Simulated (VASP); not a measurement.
# CsH2S4 (I-4) in VASP: further runs

The runs below take CsH2S4 through single point, relaxation of cell and atoms, with PBE.

Everything below comes from runs of VASP 6.6.1. Logs are shortened: lines on timing, memory, paths and dates and some standing lists are left out, and cuts for length are marked.

### Step 1. The cell of the first run

Symmetry: I-4, No. 82, tetragonal system. Conventional cell: a = 4.722 Å, b = 4.722 Å, c = 9.207 Å, α = 90.00°, β = 90.00°, γ = 90.00°. S (site symmetry 1) has 2 H at 1.85 to 2.14 Å and 1 S at 2.00 Å within 2.4 Å. Within 3.7 Å of Cs (site symmetry -4) lie 12 S at 2.84 to 3.62 Å and 8 H at 3.30 to 3.34 Å. Within 2.8 Å of H (site symmetry -4) lie 4 S at 2.14 Å. Within 2.4 Å of H (site symmetry -4) lie 4 S at 1.85 Å.

### Step 2. Single point, PBE

File INCAR:

```
SYSTEM = CsH2S4
ALGO = Normal ; EDIFF = 1E-6
ENCUT = 520 ; GGA = PE
ISIF = 2 ; ISMEAR = 0
LASPH = .True. ; LCHARG = .False.
LREAL = .False. ; LWAVE = .False.
NBANDS = 26 ; NELM = 100
PREC = Accurate ; SIGMA = 0.0147
```

File KPOINTS:

```
k-points
0
Gamma
  5 5 5
  0 0 0
```

File POSCAR:

```
CsH2S4
1.0
    0.0000000000      4.7222216994      0.0000000000
    4.7222216994      0.0000000000      0.0000000000
    2.3611108497      2.3611108497     -4.6033566071
S Cs H
4 1 2
Direct
    0.2824344321      0.3467092425      0.6627150000
    0.6532907575     -0.0548505679      0.3372850000
    1.0548505679      0.9905757575      0.6627150000
    0.0094242425      0.7175655679      0.3372850000
    0.5000000000      0.5000000000      0.0000000000
    0.7500000000      0.2500000000      0.5000000000
    0.0000000000      0.0000000000      0.0000000000
```

Potentials or basis: VASP PAW PBE potentials, release 64 (S, Cs_sv, H).

Command:

```sh
$ cat potpaw_PBE.64/S/POTCAR potpaw_PBE.64/Cs_sv/POTCAR potpaw_PBE.64/H/POTCAR > POTCAR
$ mpirun -np 1 vasp_std > vasp.out
```

OUTCAR:

```text
SYSTEM = CsH2S4
   EDIFF = 1E-6
   ENCUT = 520
   GGA = PE
   ISIF = 2
   ISMEAR = 0
   LASPH = .True.
   LREAL = .False.
   NELM = 100
   PREC = Accurate

 ion  position               nearest neighbor table
   1  0.282  0.347  0.663-   3 2.00   4 2.73   2 2.73   5 2.84
   2  0.653  0.945  0.337-   4 2.00   3 2.73   1 2.73   5 2.84
   3  0.055  0.991  0.663-   1 2.00   4 2.73   2 2.73   5 2.84
   4  0.009  0.718  0.337-   2 2.00   3 2.73   1 2.73   5 2.84
   5  0.500  0.500  0.000-   3 2.84   2 2.84   4 2.84   1 2.84
   6  0.750  0.250  0.500-
   7  0.000  0.000  0.000-

  LATTYP: Found a body centered tetragonal cell.
 ALAT       =     4.7222216994
 C/A-ratio  =     1.9496571318

  Lattice vectors:

 A1 = (  -2.3611108497,   2.3611108497,   4.6033566071)
 A2 = (   2.3611108497,  -2.3611108497,   4.6033566071)
 A3 = (   2.3611108497,   2.3611108497,  -4.6033566071)

Analysis of symmetry for initial positions (statically):
=====================================================================
 Subroutine PRICEL returns:
 Original cell was already a primitive cell.

 Routine SETGRP: Setting up the symmetry group for a
 body centered tetragonal supercell.

 Subroutine GETGRP returns: Found  4 space group operations
 (whereof  4 operations were pure point group operations)
 out of a pool of 16 trial point group operations.

The static configuration has the point symmetry S_4 .

Analysis of symmetry for dynamics (positions and initial velocities):
=====================================================================
 Subroutine PRICEL returns:
 Original cell was already a primitive cell.

 Routine SETGRP: Setting up the symmetry group for a
 body centered tetragonal supercell.

 Subroutine GETGRP returns: Found  4 space group operations
 (whereof  4 operations were pure point group operations)
 out of a pool of 16 trial point group operations.

The dynamic configuration has the point symmetry S_4 .

 Subroutine INISYM returns: Found  4 space group operations
 (whereof  4 operations are pure point group operations),
 and found     1 'primitive' translations

----------------------------------------------------------------------------------------

                                     Primitive cell

  volume of cell :     102.6520

  direct lattice vectors                    reciprocal lattice vectors
     0.000000000  4.722221699  0.000000000     0.000000000  0.211764729  0.108616395
     4.722221699  0.000000000  0.000000000     0.211764729  0.000000000  0.108616395
     2.361110850  2.361110850 -4.603356607     0.000000000  0.000000000 -0.217232790

  length of vectors
     4.722221699  4.722221699  5.686877961     0.237995424  0.237995424  0.217232790

  position of ions in fractional coordinates (direct lattice)
     0.282434432  0.346709242  0.662715000
     0.653290758  0.945149432  0.337285000
     0.054850568  0.990575757  0.662715000
     0.009424243  0.717565568  0.337285000
     0.500000000  0.500000000  0.000000000
     0.750000000  0.250000000  0.500000000
     0.000000000  0.000000000  0.000000000

  ion indices of the primitive-cell ions
   primitive index   ion index
                 1           1
                 2           2
                 3           3
                 4           4
                 5           5
                 6           6
                 7           7

----------------------------------------------------------------------------------------

 KPOINTS: k-points

Automatic generation of k-mesh.
 Grid dimensions read from file:
 generate k-points for:    5    5    5

 Generating k-lattice:

  Cartesian coordinates                     Fractional coordinates (reciprocal lattice)
     0.000000000  0.042352946  0.021723279     0.200000000  0.000000000  0.000000000
     0.042352946  0.000000000  0.021723279     0.000000000  0.200000000  0.000000000
     0.000000000  0.000000000 -0.043446558     0.000000000  0.000000000  0.200000000

  Length of vectors
     0.047599085  0.047599085  0.043446558

  Shift w.r.t. Gamma in fractional coordinates (k-lattice)
     0.000000000  0.000000000  0.000000000

 Subroutine IBZKPT returns following result:
 ===========================================

 Found     21 irreducible k-points:

 Following reciprocal coordinates:
            Coordinates               Weight
  0.000000  0.000000  0.000000      1.000000
  0.200000  0.000000  0.000000      8.000000
  0.400000  0.000000  0.000000      8.000000
  0.200000  0.200000  0.000000      8.000000
  0.400000  0.200000  0.000000      8.000000
 -0.200000 -0.400000 -0.000000      8.000000
[... 13 lines left out ...]
  0.000000  0.000000  0.400000      2.000000
 -0.200000  0.000000  0.400000      4.000000
   k-points           NKPTS =     21   k-points in BZ     NKDIM =     21   number of bands    NBANDS=     26
   number of dos      NEDOS =    301   number of ions     NIONS =      7
   total plane-waves  NPLWV =  54432
   dimension x,y,z NGX =    36 NGY =   36 NGZ =   42
   dimension x,y,z NGXF=    72 NGYF=   72 NGZF=   84
   ions per type =               4   1   2
   NGX,Y,Z   is equivalent  to a cutoff of  12.67, 12.67, 12.28 a.u.
   NGXF,Y,Z  is equivalent  to a cutoff of  25.35, 25.35, 24.56 a.u.
 SYSTEM =  CsH2S4
   PREC   = accura    normal or accurate (medium, high low for compatibility)
   ISTART =      0    job   : 0-new  1-cont  2-samecut
   ICHARG =      2    charge: 1-file 2-atom 10-const
   ISPIN  =      1    spin polarized calculation?
   LNONCOLLINEAR =      F non collinear calculations
   LSORBIT =      F    spin-orbit coupling
   LASPH  =      T    aspherical Exc in radial PAW
   ENCUT  =  520.0 eV  38.22 Ry    6.18 a.u.   8.78  8.78 10.57*2*pi/ulx,y,z
   NELM   =    100;   NELMIN=  2; NELMDL= -5     # of ELM steps
   EDIFF  = 0.1E-05   stopping-criterion for ELM
   LREAL  =      F    real-space projection
   EDIFFG = 0.1E-04   stopping-criterion for IOM
   NSW    =      0    number of steps for IOM
   IBRION =     -1    ionic relax: 0-MD 1-quasi-New 2-CG
   NFREE  =      0    steps in history (QN), initial steepest desc. (CG)
   ISIF   =      2    stress and relaxation
   ISYM   =      2    0-nonsym 1-usesym 2-fastsym
   POTIM  = 0.5000    time-step for ionic-motion
   TEBEG  =    0.0;   TEEND  =   0.0 temperature during run
   PSTRESS=    0.0 pullay stress
   NELECT =      35.0000    total number of electrons
   NUPDOWN=      -1.0000    fix difference up-down
   EMIN   =  10.00;   EMAX   =-10.00  energy-range for DOS
   EFERMI =   0.00;   METHOD = LEGACY
   ISMEAR =     0;   SIGMA  =   0.01  broadening in eV -4-tet -1-fermi 0-gaus
   EFERMI_NEDOS =   21; number of points for ismear=-14 and -15
   IALGO  =     38    algorithm
   IMIX   =      4    mixing-type and parameters
     AMIX     =   0.40;   BMIX     =  1.00
     AMIX_MAG =   1.60;   BMIX_MAG =  1.00
  volume/ion in A,a.u.               =      14.66        98.96
  Fermi-wavevector in a.u.,A,eV,Ry     =   1.143690  2.161261 17.796791  1.308027
  Thomas-Fermi vector in A             =   2.280385
   LORBIT       =      0    0 simple, 1 ext, 2 COOP (PROOUT), +10 PAW based schemes
   GGA     = PE    functional components
   LHFCALC =     F    Hartree Fock is set to
   AEXX    =    0.0000 exact exchange contribution
   IVDW    =     0    specifies the selected vdW correction
   LEPSILON=     F    determine dielectric tensor
   LRPA    =     F    only Hartree local field effects (RPA)
 non-spin polarized calculation
 Gauss-broadening in eV      SIGMA  =   0.01
  energy-cutoff  :      520.00
  volume of cell :      102.65
 maximum number of plane-waves:      2785
   NGX = 17   NGY = 17   NGZ = 21

 number of electron      34.9999999 magnetization

 Free energy of the ion-electron system (eV)
  ---------------------------------------------------
  ext. energy  EPLUGINS =         0.00000000
  ---------------------------------------------------
  free energy    TOTEN  =       -20.22018909 eV

  energy without entropy =      -20.21971806  energy(sigma->0) =      -20.21995357

 E-fermi :   5.9367     XC(G=0): -10.4382

 val. band max:        5.9315752778   @ k =   0.4000   0.0000   0.0000
 cond. band min:       5.9878184744   @ k =   0.4000   0.2000   0.0000
 fundamental gap:      0.0562431966
 Fermi energy:         5.9366558337

 k-point     1 :       0.0000    0.0000    0.0000
  band No.  band energies     occupation
      1     -15.3541      2.00000
      2     -11.0213      2.00000
      3      -9.0848      2.00000
      4      -5.3781      2.00000
      5      -5.3781      2.00000
      6      -3.5964      2.00000
[... 18 lines left out ...]
     25      12.7034      0.00000
     26      13.4302      0.00000

 k-point     2 :       0.2000    0.0000    0.0000
  band No.  band energies     occupation
      1     -15.3145      2.00000
      2     -10.9677      2.00000
      3      -9.3153      2.00000
      4      -5.6085      2.00000
      5      -5.3506      2.00000
      6      -3.4632      2.00000
[... 18 lines left out ...]
     25      12.5555      0.00000
     26      12.8025      0.00000

 k-point     3 :       0.4000    0.0000    0.0000
  band No.  band energies     occupation
      1     -15.2489      2.00000
      2     -10.7938      2.00000
      3      -9.7915      2.00000
      4      -5.8619      2.00000
      5      -5.2348      2.00000
      6      -3.2220      2.00000
[... 485 lines left out ...]
 k-point    20 :       0.0000    0.0000    0.4000
  band No.  band energies     occupation
      1     -15.2538      2.00000
      2     -10.9308      2.00000
      3      -9.8862      2.00000
      4      -5.6256      2.00000
      5      -5.6256      2.00000
      6      -2.8901      2.00000
[... 18 lines left out ...]
     25      13.6407      0.00000
     26      13.6608      0.00000

 k-point    21 :      -0.2000    0.0000    0.4000
  band No.  band energies     occupation
      1     -15.2329      2.00000
      2     -10.7437      2.00000
      3     -10.1442      2.00000
      4      -5.6561      2.00000
      5      -5.5587      2.00000
      6      -2.6911      2.00000
[... 18 lines left out ...]
     25      12.6178      0.00000
     26      12.8912      0.00000

------------------------ aborting loop because EDIFF is reached ----------------------------------------

  FORCE on cell =-STRESS in cart. coord.  units (eV):
  Direction    XX          YY          ZZ          XY          YZ          ZX
  --------------------------------------------------------------------------------------
  -------------------------------------------------------------------------------------
  Total       12.6133794     12.6133794     12.9991559      0.0000000      0.0000000      0.0000000
  in kB      196.8677953    196.8677953    202.8889383      0.0000002      0.0000000      0.0000000
  external PRESSURE =     198.8748429 kB  Pullay stress =       0.0000000 kB

 VOLUME and BASIS-vectors are now :
 -----------------------------------------------------------------------------
  energy-cutoff  :      520.00
  volume of cell :      102.65
      direct lattice vectors                 reciprocal lattice vectors
     0.000000000  4.722221699  0.000000000     0.000000000  0.211764729  0.108616395
     4.722221699  0.000000000  0.000000000     0.211764729  0.000000000  0.108616395
     2.361110850  2.361110850 -4.603356607     0.000000000  0.000000000 -0.217232790

 POSITION                                       TOTAL-FORCE (eV/Angst)
 -----------------------------------------------------------------------------------
      3.20198      2.89846     -3.05071        -0.166333     -0.095909      0.009576
      5.25957      3.88135     -1.55264        -0.095909      0.166333     -0.009576
      6.24246      1.82376     -3.05071         0.166333      0.095909      0.009576
      4.18487      0.84087     -1.55264         0.095909     -0.166333     -0.009576
      2.36111      2.36111      0.00000        -0.000000     -0.000000      0.000000
      2.36111      4.72222     -2.30168        -0.000000     -0.000000      0.000000
      0.00000      0.00000      0.00000         0.000000     -0.000000      0.000000
 -----------------------------------------------------------------------------------
    total drift:                               -0.000001      0.000001     -0.000000

  FREE ENERGIE OF THE ION-ELECTRON SYSTEM (eV)
  ---------------------------------------------------
  free  energy   TOTEN  =       -20.2201890873 eV

  energy  without entropy=      -20.2197180566  energy(sigma->0) =      -20.21995357
```

It took 27 s on 1 thread of AMD EPYC 9R45 (Zen 5), shared host; peak memory 0.21 GiB.

What came out:

* Free energy: -20.2202 eV
* Pressure: 19.9 GPa
* Largest force: 0.192 eV/Å
* Band gap on the k mesh: zero (an odd number of electrons rules out a gap without spin polarisation)

Forces on the atoms (eV/Å):
```
S   -0.166 -0.096  0.010
S   -0.096  0.166 -0.010
S    0.166  0.096  0.010
S    0.096 -0.166 -0.010
Cs   0.000  0.000  0.000
H    0.000  0.000  0.000
H    0.000  0.000  0.000
```

Caveat: the cell stands under pressure; spin-orbit coupling is left out, which moves the levels of the heavy elements; an odd number of electrons without spin polarisation forces a metal; a magnetic or distorted state may lie lower.

### Step 3. Relaxation of cell and atoms, PBE, target pressure 20 GPa, at which the enthalpy is minimised

This run uses another cell than the first one, of 23.76 Å³/atom.

File INCAR:

```
SYSTEM = CsH2S4
ALGO = Normal ; EDIFF = 1E-6
EDIFFG = -0.01 ; ENCUT = 600
GGA = PE ; IBRION = 2
ISIF = 3 ; ISMEAR = 0
LASPH = .True. ; LCHARG = .False.
LREAL = .False. ; LWAVE = .False.
NELM = 100 ; NSW = 100
PREC = Accurate ; PSTRESS = 200.0
SIGMA = 0.0147
```

KPOINTS is that of step 2.

File POSCAR:

```
CsH2S4
1.0
    0.0000000000      5.6395920000      0.0000000000
    5.6395920000      0.0000000000      0.0000000000
    2.8197960000      2.8197960000     -5.2301030000
S Cs H
4 1 2
Direct
    0.3700000000      0.3800000000      0.7400000000
    0.6200000000      0.1100000000      0.2600000000
    0.8900000000      0.8800000000      0.7400000000
    0.1200000000      0.6300000000      0.2600000000
    0.5000000000      0.5000000000      0.0000000000
    0.7500000000      0.2500000000      0.5000000000
    0.0000000000      0.0000000000      0.0000000000
```

Potentials or basis: VASP PAW PBE potentials, release 64 (S, Cs_sv, H).

Command:

```sh
$ cat potpaw_PBE.64/S/POTCAR potpaw_PBE.64/Cs_sv/POTCAR potpaw_PBE.64/H/POTCAR > POTCAR
$ mpirun -np 1 vasp_std > vasp.out
```

Run time: 22 min. Hardware: 1 thread of AMD EPYC 9R45 (Zen 5), shared host; peak memory 0.41 GiB.

The run converged. Its results:

```yaml
Free_energy: -20.2612 eV
Relaxed_volume: 14.70 Å³/atom
Relaxed_cell: a = 4.725 Å, b = 4.725 Å, c = 5.693 Å, α = 65.48°, β = 65.48°, γ = 90.00°
Space_group_after_relaxing_to_0.1_Å: I-4 (No. 82)
Energy_change_on_relaxing_the_run_minimises_the_enthalpy: -1144.9 meV/atom
Ionic_steps: 43
Pressure_after_relaxing: 20.0 GPa
Largest_force_after_relaxing: 0.008 eV/Å
Band_gap_on_the_k_mesh: zero (an odd number of electrons rules out a gap without spin polarisation)
```

Forces in eV/Å, atoms in the order of the input:
```
S    0.006  0.005  0.001
S    0.005 -0.006 -0.001
S   -0.006 -0.005  0.001
S   -0.005  0.006 -0.001
Cs   0.000  0.000  0.000
H    0.000  0.000  0.000
H    0.000  0.000  0.000
```

Step by step:
| step | energy change (eV) | largest force (eV/Å) | pressure (GPa) | volume (Å³) |
| --- | --- | --- | --- | --- |
| 1 | 0.0000 | 3.1311 | 2.77 | 166.34 |
| 3 | 2.6692 | 6.8389 | 40.03 | 97.47 |
| 5 | 12.2605 | 21.8587 | 172.87 | 66.30 |
| 7 | 1.0152 | 3.3806 | 79.35 | 75.68 |
| 9 | -3.5861 | 4.1861 | 57.43 | 86.00 |
| 11 | -7.6730 | 1.1438 | 21.96 | 102.40 |
| 13 | -8.3235 | 0.1569 | 18.96 | 106.39 |
| 15 | -8.1734 | 0.2590 | 20.44 | 105.13 |
| 17 | -8.0775 | 0.1677 | 20.66 | 104.23 |
| 19 | -7.9723 | 0.3407 | 20.96 | 103.37 |
| 21 | -7.9855 | 0.3238 | 20.70 | 103.34 |
| 23 | -7.9747 | 0.3460 | 19.98 | 103.08 |
| 25 | -7.9854 | 0.3135 | 20.06 | 103.15 |
| 27 | -8.0422 | 0.3932 | 20.20 | 103.30 |
| 29 | -8.0790 | 0.0724 | 19.34 | 103.49 |
| 31 | -7.9791 | 0.0604 | 20.23 | 102.66 |
| 33 | -7.9764 | 0.0581 | 20.18 | 102.63 |
| 35 | -8.0003 | 0.0346 | 20.01 | 102.81 |
| 37 | -8.0068 | 0.0268 | 20.00 | 102.86 |
| 39 | -8.0353 | 0.0279 | 19.76 | 103.09 |
| 41 | -8.0120 | 0.0140 | 20.00 | 102.90 |
| 43 | -8.0144 | 0.0082 | 19.99 | 102.92 |

Final structure:
```
S Cs H
1.0
     0.00000    4.72547    0.00000
     4.72547    0.00000    0.00000
     2.36273    2.36273   -4.60897
S Cs H
4 1 2
Direct
  0.28236 0.34521 0.66288
  0.65479 0.94524 0.33712
  0.05476 0.99191 0.66288
  0.00809 0.71764 0.33712
  0.50000 0.50000 0.00000
  0.75000 0.25000 0.50000
  0.00000 0.00000 0.00000
```

Levels at points of the mesh, in eV from the Fermi level:
| k point | band 15 | band 16 | band 17 | band 18 | band 19 | band 20 | band 21 |
| --- | --- | --- | --- | --- | --- | --- | --- |
| (0.00, 0.00, 0.00) | -2.37 | -1.18 | -0.11 | -0.11 | 2.11 | 3.33 | 3.45 |

Caveat: the cell is relaxed towards a set pressure, so the run minimises the enthalpy, not the energy; the volume moved by over 15 % at a fixed basis, so the end points are rough; spin-orbit coupling is left out, which moves the levels of the heavy elements; an odd number of electrons without spin polarisation forces a metal; a magnetic or distorted state may lie lower.

The gap in the log of VASP goes by the Fermi energy; the results here count the filled bands.